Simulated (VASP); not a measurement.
A run of VASP 6.6.1:

Contents of INCAR:

```
PREC = Accurate
ENCUT = 500
EDIFF = 1E-7
ISMEAR = -1
SIGMA = 0.05
LREAL = F
LASPH = T
NELM = 120
ALGO = Normal
ISIF = 3
LWAVE = F
LCHARG = F
GGA = PS
IVDW = 13
IBRION = 2
NSW = 80
EDIFFG = -0.005
GGA_COMPAT = F
NELMIN = 4
```

The input KPOINTS:

```
regular mesh
0
Gamma
  8 8 8
```

The input POSCAR:

```
AlAs
1.0
    0.0000000000      2.8304000000      2.8304000000
    2.8304000000      0.0000000000      2.8304000000
    2.8304000000      2.8304000000      0.0000000000
As Al
1 1
Direct
    0.7500000000      0.7500000000      0.7500000000
    0.0000000000      0.0000000000      0.0000000000
```

Potentials or basis: VASP PAW PBE potentials, release 64 (As, Al).

The run is started by

```bash
$ cat potpaw_PBE.64/As/POTCAR potpaw_PBE.64/Al/POTCAR > POTCAR
$ mpirun -np 1 vasp_std > vasp.out
```

Hardware: 1 thread of AMD EPYC 7R43 64-Core Processor (Zen 3), on a shared host.

Problem. How long does it take, and how much memory?

Solution. It took 35 s on 1 thread of AMD EPYC 7R43 64-Core Processor (Zen 3), with other jobs on the host, peak memory 0.13 GiB. Counts: scf iterations 25, k points 29, ion steps 3.
